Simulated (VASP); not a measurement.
Here is a VASP 6.6.1 calculation.

INCAR

```
SYSTEM = Ir
ALGO     = Fast           ! electronic algorithm
EDIFF    = 1E-6           ! SCF threshold, eV
ENCUT    = 520            ! plane-wave cutoff, eV
GGA      = PE             ! functional
ISIF     = 2              ! what is computed and relaxed
ISMEAR   = 0              ! smearing method
LASPH    = .TRUE.         ! aspherical terms in the spheres
LCHARG   = .TRUE.         ! write CHGCAR
LELF     = .TRUE.         ! ELF
LREAL    = .FALSE.        ! projectors in reciprocal space
LVHAR    = .TRUE.       
LWAVE    = .FALSE.        ! write WAVECAR
NBANDS   = 16             ! bands
NELM     = 60             ! most SCF steps
PREC     = Accurate       ! precision mode
SIGMA    = 0.15           ! smearing width, eV
```

The input KPOINTS:

```
k-points
0
G
  24 24 20
  0 0 0
```

Contents of POSCAR:

```
Ir
1.0
    0.0000000000     -1.9197000000     -1.9197000000
   -1.9197000000      0.0000000000     -1.9197000000
    1.9197000000      1.9197000000     -3.8394000000
Ir
2
Direct
    0.5398773067      0.5398773067      0.4999907594
   -0.0398773067     -0.0398773067      0.0000092406
```

Potentials or basis: VASP PAW PBE potentials, release 64 (Ir).

Run with:

```console
$ cat potpaw_PBE.64/Ir/POTCAR > POTCAR
$ mpirun -np 1 vasp_std > vasp.out
```

Problem. Estimate the band gap on the k mesh.

Solution. Zero (bands 9 and 10 overlap by 2.82 eV).

Problem. Estimate the pressure.

Solution. 15.5 GPa.

Forces in eV/Å, atoms in the order of the input:
```
Ir   0.822  0.822  1.032
Ir  -0.822 -0.822 -1.032
```

Caveat: the cell differs from its parent crystal (atoms displaced along a vibrational mode); the stress differs along the axes, from 10 to 18 GPa; spin-orbit coupling is left out, which moves the levels of the heavy elements; forces of over 1 eV/Å act on the atoms, so gaps and moduli don't describe the material at rest.

Cost: the PBE single point behind this (2 atoms in its input) took 60 min of wall time on one MPI rank of Intel Xeon 8259CL. The host was shared, so the time is rough.
